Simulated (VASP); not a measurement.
The system is Ta4W.

```
Ta W
1.0
    -1.61575    1.61575    8.07875
     1.61575   -1.61575    8.07875
     1.61575    1.61575   -8.07875
Ta W
4 1
Direct
  0.60000 0.60000 0.00000
  0.20000 0.20000 0.00000
  0.80000 0.80000 0.00000
  0.40000 0.40000 0.00000
  0.00000 0.00000 0.00000
```

| Property | Result |
| --- | --- |
| Program | VASP 6.6.1 |
| Task | relaxation of cell and atoms |
| Functional | PBE |
| Potentials or basis | VASP PAW PBE potentials, release 64 (Ta_pv, W_sv) |
| Cutoff | 500 eV |
| k mesh | 8 × 8 × 8 |
| Occupations | gaussian, width 0.1 eV |
| Spin | no spin polarisation |

At the start: pressure 11.9 GPa; volume 16.87 Å³/atom.

Where does the relaxation end?

Over 10 steps the energy falls by 44.2 meV/atom and the volume is 17.76 Å³/atom (+5.3 %); space group I4/mmm (No. 139, to 0.1 Å) before and after.

Step by step:
```
step  energy change (eV)  largest force (eV/Å)  pressure (GPa)  volume (Å³)
   1              0.0000                1.0676           11.88        84.36
   2              0.6362                0.4010          -20.90       100.57
   3             -0.1843                0.7383           -1.34        89.26
   4             -0.1847                0.7492           -0.81        89.03
   5             -0.2173                0.1875            0.04        88.75
   6             -0.2194                0.0800            0.35        88.67
   7             -0.2204                0.0353           -0.66        89.10
   8             -0.2206                0.0469           -0.39        88.98
   9             -0.2210                0.0104            0.26        88.72
  10             -0.2212                0.0147            0.02        88.82
```

Final structure:
```yaml
crystal:
  lattice:
    - [-1.63876, 1.63876, 8.26799]
    - [1.63876, -1.63876, 8.26799]
    - [1.63876, 1.63876, -8.26799]
  atoms:
    - { symbol: Ta, position: [0.59605, 0.59605, 0.00000] }
    - { symbol: Ta, position: [0.19971, 0.19971, 0.00000] }
    - { symbol: Ta, position: [0.80029, 0.80029, 0.00000] }
    - { symbol: Ta, position: [0.40395, 0.40395, 0.00000] }
    - { symbol: W, position: [0.00000, 0.00000, 0.00000] }
```

Timing: the PBE cell relaxation behind this (5 atoms in its input) took 14 min on 8 MPI ranks of Intel Xeon Platinum 8488C (Sapphire Rapids). Command: `mpirun -np 8 vasp_std > vasp.out`. The host was shared, so the time is rough.
